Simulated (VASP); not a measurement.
# Te (P3_121) in VASP: a series of runs

Runs on Te. Level: PBEsol. Tasks: single point.

Program: VASP 6.6.1. These are calculated values, not measurements. Logs are shortened: lines on timing, memory, paths and dates and some standing lists are left out, and cuts for length are marked.

### 1 The cell of the first run

It takes space group P3_121 (No. 152, trigonal). The conventional cell has a = 4.319 Å, b = 4.319 Å, c = 5.951 Å, α = 90.00°, β = 90.00°, γ = 120.00°. Te (site symmetry 2) has 6 Te at 2.91 to 3.35 Å within 3.8 Å.

### 2 Single point, PBEsol

File INCAR:

```
SYSTEM = Te
PREC = Accurate
ENCUT = 520
EDIFF = 1E-6
ISMEAR = 0
SIGMA = 0.01
LREAL = .False.
LASPH = .True.
NELM = 100
ALGO = Normal
ISIF = 2
LWAVE = .False.
LCHARG = .False.
GGA = PS
NBANDS = 16
```

File KPOINTS:

```
Automatic mesh
0
Gamma
  12 12 6
  0 0 0
```

File POSCAR:

```
Te
1.0
    4.3186178114      0.0000000000      0.0000000000
   -2.1593089057      3.7400327339      0.0000000000
    0.0000000000      0.0000000000      5.9511784425
Te
3
Direct
    0.2841784077      0.0000000000      0.3333333333
    0.0000000000      0.2841784077      0.6666666667
    0.7158215923      0.7158215923      0.0000000000
```

Potentials or basis: VASP PAW PBE potentials, release 64 (Te).

On the command line:

```bash
$ cat potpaw_PBE.64/Te/POTCAR > POTCAR
$ mpirun -np 1 vasp_std > vasp.out
```

OUTCAR:

```text
SYSTEM = Te
   PREC = Accurate
   ENCUT = 520
   EDIFF = 1E-6
   ISMEAR = 0
   LREAL = .False.
   LASPH = .True.
   NELM = 100
   ISIF = 2
   GGA = PS

 ion  position               nearest neighbor table
   1  0.284  0.000  0.333-   3 2.91   2 2.91   3 3.35   3 3.35   2 3.35   2 3.35
   2  0.000  0.284  0.667-   3 2.91   1 2.91   3 3.35   3 3.35   1 3.35   1 3.35
   3  0.716  0.716  0.000-   2 2.91   1 2.91   1 3.35   2 3.35   2 3.35   1 3.35

  LATTYP: Found a hexagonal cell.
 ALAT       =     4.3186178114
 C/A-ratio  =     1.3780285041

  Lattice vectors:

 A1 = (   4.3186178114,   0.0000000000,   0.0000000000)
 A2 = (  -2.1593089057,   3.7400327339,   0.0000000000)
 A3 = (   0.0000000000,   0.0000000000,   5.9511784425)

Analysis of symmetry for initial positions (statically):
=====================================================================
 Subroutine PRICEL returns:
 Original cell was already a primitive cell.

 Routine SETGRP: Setting up the symmetry group for a
 hexagonal supercell.

 Subroutine GETGRP returns: Found  6 space group operations
 (whereof  2 operations were pure point group operations)
 out of a pool of 24 trial point group operations.

The static configuration has the point symmetry C_2 .
 The point group associated with its full space group is D_3 .

Analysis of symmetry for dynamics (positions and initial velocities):
=====================================================================
 Subroutine PRICEL returns:
 Original cell was already a primitive cell.

 Routine SETGRP: Setting up the symmetry group for a
 hexagonal supercell.

 Subroutine GETGRP returns: Found  6 space group operations
 (whereof  2 operations were pure point group operations)
 out of a pool of 24 trial point group operations.

The dynamic configuration has the point symmetry C_2 .
 The point group associated with its full space group is D_3 .

 Subroutine INISYM returns: Found  6 space group operations
 (whereof  2 operations are pure point group operations),
 and found     1 'primitive' translations

----------------------------------------------------------------------------------------

                                     Primitive cell

  volume of cell :      96.1221

  direct lattice vectors                    reciprocal lattice vectors
     4.318617811  0.000000000  0.000000000     0.231555568  0.133688669  0.000000000
    -2.159308906  3.740032734  0.000000000     0.000000000  0.267377339  0.000000000
     0.000000000  0.000000000  5.951178442     0.000000000  0.000000000  0.168033946

  length of vectors
     4.318617811  4.318617811  5.951178442     0.267377339  0.267377339  0.168033946

  position of ions in fractional coordinates (direct lattice)
     0.284178408  0.000000000  0.333333333
     1.000000000  0.284178408  0.666666667
     0.715821592  0.715821592  0.000000000

  ion indices of the primitive-cell ions
   primitive index   ion index
                 1           1
                 2           2
                 3           3

----------------------------------------------------------------------------------------

 KPOINTS: Automatic mesh

Automatic generation of k-mesh.
 Grid dimensions read from file:
 generate k-points for:   12   12    6

 Generating k-lattice:

  Cartesian coordinates                     Fractional coordinates (reciprocal lattice)
     0.019296297  0.011140722  0.000000000     0.083333333 -0.000000000  0.000000000
     0.000000000  0.022281445  0.000000000     0.000000000  0.083333333  0.000000000
     0.000000000  0.000000000  0.028005658     0.000000000  0.000000000  0.166666667

  Length of vectors
     0.022281445  0.022281445  0.028005658

  Shift w.r.t. Gamma in fractional coordinates (k-lattice)
     0.000000000  0.000000000  0.000000000

 Subroutine IBZKPT returns following result:
 ===========================================

 Found    100 irreducible k-points:

 Following reciprocal coordinates:
            Coordinates               Weight
  0.000000  0.000000  0.000000      1.000000
  0.083333 -0.000000  0.000000      6.000000
  0.166667 -0.000000  0.000000      6.000000
  0.250000 -0.000000  0.000000      6.000000
  0.333333 -0.000000  0.000000      6.000000
  0.416667  0.000000  0.000000      6.000000
[... 16 lines left out ...]
  0.166667 -0.000000  0.166667      6.000000
  0.000000  0.166667  0.166667      6.000000
 [... further k-points ...]
   k-points           NKPTS =    100   k-points in BZ     NKDIM =    100   number of bands    NBANDS=     16
   number of dos      NEDOS =    301   number of ions     NIONS =      3
   total plane-waves  NPLWV =  49152
   dimension x,y,z NGX =    32 NGY =   32 NGZ =   48
   dimension x,y,z NGXF=    64 NGYF=   64 NGZF=   96
   ions per type =               3
   NGX,Y,Z   is equivalent  to a cutoff of  12.32, 12.32, 13.41 a.u.
   NGXF,Y,Z  is equivalent  to a cutoff of  24.64, 24.64, 26.82 a.u.
 SYSTEM =  Te
   PREC   = accura    normal or accurate (medium, high low for compatibility)
   ISTART =      0    job   : 0-new  1-cont  2-samecut
   ICHARG =      2    charge: 1-file 2-atom 10-const
   ISPIN  =      1    spin polarized calculation?
   LNONCOLLINEAR =      F non collinear calculations
   LSORBIT =      F    spin-orbit coupling
   LASPH  =      T    aspherical Exc in radial PAW
   ENCUT  =  520.0 eV  38.22 Ry    6.18 a.u.   8.03  8.03 11.07*2*pi/ulx,y,z
   NELM   =    100;   NELMIN=  2; NELMDL= -5     # of ELM steps
   EDIFF  = 0.1E-05   stopping-criterion for ELM
   LREAL  =      F    real-space projection
   EDIFFG = 0.1E-04   stopping-criterion for IOM
   NSW    =      0    number of steps for IOM
   IBRION =     -1    ionic relax: 0-MD 1-quasi-New 2-CG
   NFREE  =      0    steps in history (QN), initial steepest desc. (CG)
   ISIF   =      2    stress and relaxation
   ISYM   =      2    0-nonsym 1-usesym 2-fastsym
   POTIM  = 0.5000    time-step for ionic-motion
   TEBEG  =    0.0;   TEEND  =   0.0 temperature during run
   PSTRESS=    0.0 pullay stress
   NELECT =      18.0000    total number of electrons
   NUPDOWN=      -1.0000    fix difference up-down
   EMIN   =  10.00;   EMAX   =-10.00  energy-range for DOS
   EFERMI =   0.00;   METHOD = LEGACY
   ISMEAR =     0;   SIGMA  =   0.01  broadening in eV -4-tet -1-fermi 0-gaus
   EFERMI_NEDOS =   21; number of points for ismear=-14 and -15
   IALGO  =     38    algorithm
   IMIX   =      4    mixing-type and parameters
     AMIX     =   0.40;   BMIX     =  1.00
     AMIX_MAG =   1.60;   BMIX_MAG =  1.00
  volume/ion in A,a.u.               =      32.04       216.22
  Fermi-wavevector in a.u.,A,eV,Ry     =   0.936608  1.769933 11.935505  0.877235
  Thomas-Fermi vector in A             =   2.063635
   LORBIT       =      0    0 simple, 1 ext, 2 COOP (PROOUT), +10 PAW based schemes
   GGA     = PS    functional components
   LHFCALC =     F    Hartree Fock is set to
   AEXX    =    0.0000 exact exchange contribution
   IVDW    =     0    specifies the selected vdW correction
   LEPSILON=     F    determine dielectric tensor
   LRPA    =     F    only Hartree local field effects (RPA)
 non-spin polarized calculation
 Gauss-broadening in eV      SIGMA  =   0.01
  energy-cutoff  :      520.00
  volume of cell :       96.12
 maximum number of plane-waves:      2606
   NGX = 17   NGY = 17   NGZ = 23

 number of electron      17.9999998 magnetization

 Free energy of the ion-electron system (eV)
  ---------------------------------------------------
  ext. energy  EPLUGINS =         0.00000000
  ---------------------------------------------------
  free energy    TOTEN  =       -10.58110658 eV

  energy without entropy =      -10.58107127  energy(sigma->0) =      -10.58108892

 E-fermi :   6.5843     XC(G=0):  -9.5019

 val. band max:        6.5819736283   @ k =   0.3333   0.3333   0.5000
 cond. band min:       6.8155034505   @ k =   0.0000   0.0000   0.5000
 fundamental gap:      0.2335298221
 Fermi energy:         6.5842994987

 k-point     1 :       0.0000    0.0000    0.0000
  band No.  band energies     occupation
      1      -7.3582      2.00000
      2      -3.9611      2.00000
      3      -3.9611      2.00000
      4       3.6096      2.00000
      5       3.9624      2.00000
      6       3.9624      2.00000
[... 8 lines left out ...]
     15      12.6579      0.00000
     16      12.6580      0.00000

 k-point     2 :       0.0833   -0.0000    0.0000
  band No.  band energies     occupation
      1      -7.3023      2.00000
      2      -3.9655      2.00000
      3      -3.9426      2.00000
      4       3.0726      2.00000
      5       3.5634      2.00000
      6       3.7405      2.00000
[... 8 lines left out ...]
     15      12.5656      0.00000
     16      12.7541      0.00000

 k-point     3 :       0.1667   -0.0000    0.0000
  band No.  band energies     occupation
      1      -7.1372      2.00000
      2      -4.0002      2.00000
      3      -3.8883      2.00000
      4       2.2613      2.00000
      5       3.0076      2.00000
      6       3.3794      2.00000
[... 8 lines left out ...]
     15      12.5965      0.00000
     16      13.1518      0.00000

 k-point     4 :       0.2500   -0.0000    0.0000
  band No.  band energies     occupation
      1      -6.8727      2.00000
      2      -4.1168      2.00000
      3      -3.8061      2.00000
      4       1.6697      2.00000
      5       2.4913      2.00000
      6       3.0307      2.00000
[... 8 lines left out ...]
     15      12.9537      0.00000
     16      13.8090      0.00000
[... 324 lines left out ...]
 k-point    22 :       0.0000    0.0833    0.1667
  band No.  band energies     occupation
      1      -7.2009      2.00000
      2      -4.9014      2.00000
      3      -2.9728      2.00000
      4       3.0949      2.00000
      5       3.2756      2.00000
      6       3.8179      2.00000
[... 8 lines left out ...]
     15      12.1472      0.00000
     16      12.6606      0.00000

 k-point    23 :       0.1667   -0.0000    0.1667
  band No.  band energies     occupation
      1      -7.0402      2.00000
      2      -4.8025      2.00000
      3      -3.1168      2.00000
      4       2.3819      2.00000
      5       3.3316      2.00000
      6       3.5465      2.00000
[... 8 lines left out ...]
     15      12.2161      0.00000
     16      12.5649      0.00000

 k-point    24 :       0.0000    0.1667    0.1667
  band No.  band energies     occupation
      1      -7.0364      2.00000
      2      -4.8428      2.00000
      3      -3.0333      2.00000
      4       2.3649      2.00000
      5       2.6252      2.00000
      6       3.4239      2.00000
[... 8 lines left out ...]
     15      12.5483      0.00000
     16      13.1816      0.00000

 [... further k-points ...]

------------------------ aborting loop because EDIFF is reached ----------------------------------------

  FORCE on cell =-STRESS in cart. coord.  units (eV):
  Direction    XX          YY          ZZ          XY          YZ          ZX
  --------------------------------------------------------------------------------------
  -------------------------------------------------------------------------------------
  Total        0.0237610      0.0237610      0.0785433      0.0000000      0.0000000      0.0000000
  in kB        0.3960527      0.3960527      1.3091714      0.0000000      0.0000000      0.0000000
  external PRESSURE =       0.7004256 kB  Pullay stress =       0.0000000 kB

 VOLUME and BASIS-vectors are now :
 -----------------------------------------------------------------------------
  energy-cutoff  :      520.00
  volume of cell :       96.12
      direct lattice vectors                 reciprocal lattice vectors
     4.318617811  0.000000000  0.000000000     0.231555568  0.133688669  0.000000000
    -2.159308906  3.740032734  0.000000000     0.000000000  0.267377339  0.000000000
     0.000000000  0.000000000  5.951178442     0.000000000  0.000000000  0.168033946

 POSITION                                       TOTAL-FORCE (eV/Angst)
 -----------------------------------------------------------------------------------
      1.22726      0.00000      1.98373         0.015343      0.000000      0.000000
     -0.61363      1.06284      3.96745        -0.007672      0.013288      0.000000
      1.54568      2.67720      0.00000        -0.007672     -0.013288      0.000000
 -----------------------------------------------------------------------------------
    total drift:                                0.000000     -0.000000      0.000000

  FREE ENERGIE OF THE ION-ELECTRON SYSTEM (eV)
  ---------------------------------------------------
  free  energy   TOTEN  =       -10.5811065813 eV

  energy  without entropy=      -10.5810712651  energy(sigma->0) =      -10.58108892
```

It took 57 s on 1 thread of Intel Xeon 6975P-C (Granite Rapids), shared host; peak memory 0.27 GiB.

Results:

| Property | Result |
| --- | --- |
| Free energy | -10.5811 eV |
| Pressure | 0.1 GPa |
| Largest force | 0.015 eV/Å |
| Band gap on the k mesh | zero (filled and empty bands touch) |

Forces in eV/Å, atoms in the order of the input:
```
Te   0.015  0.000  0.000
Te  -0.008  0.013  0.000
Te  -0.008 -0.013  0.000
```

Caveat: the PAW data sets were made with another functional, which shifts forces and pressure a little; spin-orbit coupling is left out, which moves the levels of the heavy elements.

### 3 Single point, PBEsol (33.00 Å³/atom)

This run uses another cell than the first one, of 33.00 Å³/atom.

File INCAR:

```
  PREC = Accurate
  ENCUT = 520
  EDIFF = 1E-6
  ISMEAR = 0
  SIGMA = 0.1
  LREAL = F
  LASPH = T
  NELM = 60
  ALGO = Normal
  ISIF = 2
  LWAVE = F
  LCHARG = F
  GGA = PS
  NBANDS = 16
```

File KPOINTS:

```
Automatic mesh
0
Gamma
  12 12 8
```

File POSCAR:

```
Te
1.0
    4.3823423332      0.0000000000      0.0000000000
   -2.1911711666      3.7952197886      0.0000000000
    0.0000000000      0.0000000000      5.9527430988
Te
3
Direct
    0.2783619184      0.0000000000      0.3333333333
    0.0000000000      0.2783619184      0.6666666667
    0.7216380816      0.7216380816      0.0000000000
```

Potentials or basis: VASP PAW PBE potentials, release 64 (Te).

On the command line:

```bash
$ cat potpaw_PBE.64/Te/POTCAR > POTCAR
$ mpirun -np 1 vasp_std > vasp.out
```

Wall time 69 s (1 thread of Intel Xeon 6975P-C (Granite Rapids), shared host); peak memory 0.34 GiB.

Results (log left out):

```yaml
Free_energy: -10.5729 eV
Pressure: -0.8 GPa
Largest_force: 0.022 eV/Å
Band_gap_on_the_k_mesh: 0.05 eV
```

Forces on the atoms (eV/Å):
```
Te   0.022  0.000  0.000
Te  -0.011  0.019  0.000
Te  -0.011 -0.019  0.000
```

Levels at points of the mesh, in eV from the valence-band top:
| k point | band 6 | band 7 | band 8 | band 9 | band 10 | band 11 | band 12 | band 13 |
| --- | --- | --- | --- | --- | --- | --- | --- | --- |
| (0.00, 0.00, 0.00) | -2.67 | -1.74 | -1.74 | -1.02 | 0.97 | 0.97 | 1.61 | 4.84 |
| (0.50, 0.00, 0.00) | -3.81 | -3.76 | -0.92 | -0.76 | 0.65 | 0.67 | 2.59 | 3.72 |
| (0.00, 0.00, 0.50) | -2.66 | -1.30 | -0.93 | -0.93 | 0.32 | 0.33 | 0.33 | 3.77 |
| (0.50, 0.00, 0.50) | -3.65 | -2.65 | -2.35 | -0.27 | 0.51 | 1.96 | 2.58 | 4.31 |

Caveat: the smearing spreads over this small gap; the PAW data sets were made with another functional, which shifts forces and pressure a little; spin-orbit coupling is left out, which moves the levels of the heavy elements. A k mesh can miss the band edges.

### 4 Single point, PBEsol (33.96 Å³/atom)

This run uses another cell than the first one, of 33.96 Å³/atom.

File INCAR:

```
SYSTEM = Te
PREC = Accurate
ENCUT = 520
EDIFF = 1E-7
ISMEAR = 0
SIGMA = 0.1
LREAL = .FALSE.
LASPH = .TRUE.
NELM = 100
ALGO = Normal
ISIF = 2
LWAVE = .FALSE.
LCHARG = .TRUE.
GGA = PS
LELF = .TRUE.
LVHAR = .TRUE.
NBANDS = 16
```

File KPOINTS:

```
Automatic mesh
0
G
  12 12 8
  0 0 0
```

File POSCAR:

```
Te
1.0
    4.4474244887      0.0000000000      0.0000000000
   -2.2237122443      3.8515825886      0.0000000000
    0.0000000000      0.0000000000      5.9481404516
Te
3
Direct
    0.2728366973      0.0000000000      0.3333333333
    0.0000000000      0.2728366973      0.6666666667
    0.7271633027      0.7271633027      0.0000000000
```

On the command line:

```bash
$ cat potpaw_PBE.64/Te/POTCAR > POTCAR
$ mpirun -np 1 vasp_std > vasp.out
```

It took 94 s on 1 thread of Intel Xeon 6975P-C (Granite Rapids), shared host; peak memory 0.33 GiB.

The run converged. Its results:

| Property | Result |
| --- | --- |
| Free energy | -10.5509 eV |
| Pressure | -1.4 GPa |
| Largest force | 0.023 eV/Å |
| Band gap on the k mesh | 0.11 eV |

Forces in eV/Å, atoms in the order of the input:
```
Te   0.023  0.000  0.000
Te  -0.012  0.020  0.000
Te  -0.012 -0.020  0.000
```

Levels at points of the mesh, in eV from the valence-band top:
| k point | band 6 | band 7 | band 8 | band 9 | band 10 | band 11 | band 12 | band 13 |
| --- | --- | --- | --- | --- | --- | --- | --- | --- |
| (0.00, 0.00, 0.00) | -2.71 | -1.69 | -1.69 | -0.90 | 0.97 | 0.97 | 1.57 | 4.89 |
| (0.50, 0.00, 0.00) | -3.62 | -3.59 | -0.97 | -0.78 | 0.75 | 0.79 | 2.78 | 3.67 |
| (0.00, 0.00, 0.50) | -2.64 | -1.30 | -0.99 | -0.99 | 0.38 | 0.38 | 0.41 | 3.92 |
| (0.50, 0.00, 0.50) | -3.62 | -2.51 | -2.18 | -0.22 | 0.65 | 1.93 | 2.53 | 4.43 |

Caveat: the PAW data sets were made with another functional, which shifts forces and pressure a little; spin-orbit coupling is left out, which moves the levels of the heavy elements.

### 5 Overview

| cell | k mesh | smearing | gap on the mesh (eV) | pressure (GPa) | largest force (eV/Å) |
| --- | --- | --- | --- | --- | --- |
| a = 4.319, b = 4.319, c = 5.951 Å, angles 90.0, 90.0, 120.0°, 3 atoms, atomic positions A | 12 × 12 × 6 | gaussian 0.01 eV | none | 0.1 | 0.02 |
| a = 4.382, b = 4.382, c = 5.953 Å, angles 90.0, 90.0, 120.0°, 3 atoms, atomic positions B | 12 × 12 × 8 | gaussian 0.1 eV | 0.05 | -0.8 | 0.02 |
| a = 4.447, b = 4.447, c = 5.948 Å, angles 90.0, 90.0, 120.0°, 3 atoms, atomic positions C | 12 × 12 × 8 | gaussian 0.1 eV | 0.11 | -1.4 | 0.02 |

Alike in all rows: task single point; level PBEsol; potentials or basis VASP PAW PBE potentials, release 64 (Te); no spin polarisation; cutoff (eV) 520.

Caveats: the PAW data sets were made with another functional, which shifts forces and pressure a little; spin-orbit coupling is left out, which moves the levels of the heavy elements; the smearing spreads over this small gap (at least some runs).

Absolute energies hang on the potentials; compare differences alone.

The gap in the log of VASP goes by the Fermi energy; the results here count the filled bands.